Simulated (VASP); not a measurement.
Write the native input for VASP 6.6.1 that does the following.

| Quantity | Value |
| --- | --- |
| Task | single point |
| Functional | PBEsol |
| Potentials or basis | VASP PAW PBE potentials, release 64 (B, As) |
| Cutoff | 420 eV |
| k mesh | 9 × 9 × 1 |
| Occupations | fermi-dirac, width 0.05 eV |
| Spin | no spin polarisation |
| Dipole correction | no |
| Further INCAR settings | ALGO = Normal; EDIFF = 1e-06; NBANDS = 11; NELMDL = -8 |

The structure of BAs lies in POSCAR:

```
BAs
1.0
    3.4292502217      0.0000000000      0.0000000000
   -1.7146251109      2.9698178080      0.0000000000
    0.0000000000      0.0000000000     15.0000000000
B As
1 1
Direct
    0.3333330000      0.6666670000      0.5000000000
    0.6666670000      0.3333330000      0.5000000000
```

One way to write it, as run:

INCAR

```
PREC = Accurate
ENCUT = 420
EDIFF = 1E-6
ISMEAR = -1
SIGMA = 0.05
LREAL = False
LASPH = True
NELM = 120
ALGO = Normal
ISIF = 2
LWAVE = False
LCHARG = True
GGA = PS
LELF = True
LVHAR = True
NBANDS = 11
GGA_COMPAT = False
NELMDL = -8
```

KPOINTS

```
regular mesh
0
Gamma
  9 9 1
```

Potentials or basis: VASP PAW PBE potentials, release 64 (B, As).

Run with:

```sh
$ cat potpaw_PBE.64/B/POTCAR potpaw_PBE.64/As/POTCAR > POTCAR
$ mpirun -np 1 vasp_std > vasp.out
```

Results of the run:

The band gap on the k mesh is 0.77 eV.

Caveat: there is no dipole correction, which matters where the two faces differ; semilocal functionals underestimate gaps, and a narrow one can read as zero.

Wall time 38 s on 1 thread of Intel Xeon 8481C (shared host), peak memory 0.22 GiB.
